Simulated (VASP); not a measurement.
# HfGe: single point with PBEsol

HfGe:

```
CELL_PARAMETERS angstrom
0.00000 3.01050 3.01050
3.01050 0.00000 3.01050
3.01050 3.01050 0.00000
ATOMIC_POSITIONS crystal
Hf 0.00000 0.00000 0.00000
Ge 0.25000 0.25000 0.25000
```

| Property | Result |
| --- | --- |
| Program | VASP 6.6.1 |
| Task | single point |
| Functional | PBEsol |
| Potentials or basis | VASP PAW PBE potentials, release 64 (Hf_pv, Ge_d) |
| Cutoff | 500 eV |
| k mesh | 10 × 10 × 10 |
| Occupations | gaussian, width 0.01 eV |
| Spin | no spin polarisation |
| Dipole correction | no |
| Further INCAR settings | ALGO = Normal; EDIFF = 1e-06; NBANDS = 19 |

| Property | Result |
| --- | --- |
| Pressure | -0.3 GPa |
| Band gap on the k mesh | 0.08 eV |

Levels at points of the mesh, in eV from the valence-band top:
| k point | band 10 | band 11 | band 12 | band 13 | band 14 | band 15 |
| --- | --- | --- | --- | --- | --- | --- |
| (0.00, 0.00, 0.00) | -1.33 | -1.33 | -1.33 | 1.77 | 1.77 | 3.41 |
| (0.50, 0.00, 0.00) | -2.92 | -0.97 | -0.97 | 1.96 | 2.22 | 2.22 |
| (0.50, 0.50, 0.00) | -3.32 | 0.00 | 0.00 | 0.08 | 1.69 | 2.61 |

Wall time 28 s on 1 thread of Intel(R) Xeon(R) Processor (Emerald Rapids), on a shared host, peak memory 0.2 GiB.

Caveat: the PAW data sets were made with another functional, which shifts forces and pressure a little; spin-orbit coupling is left out, which moves the levels of the heavy elements. A k mesh can miss the band edges.
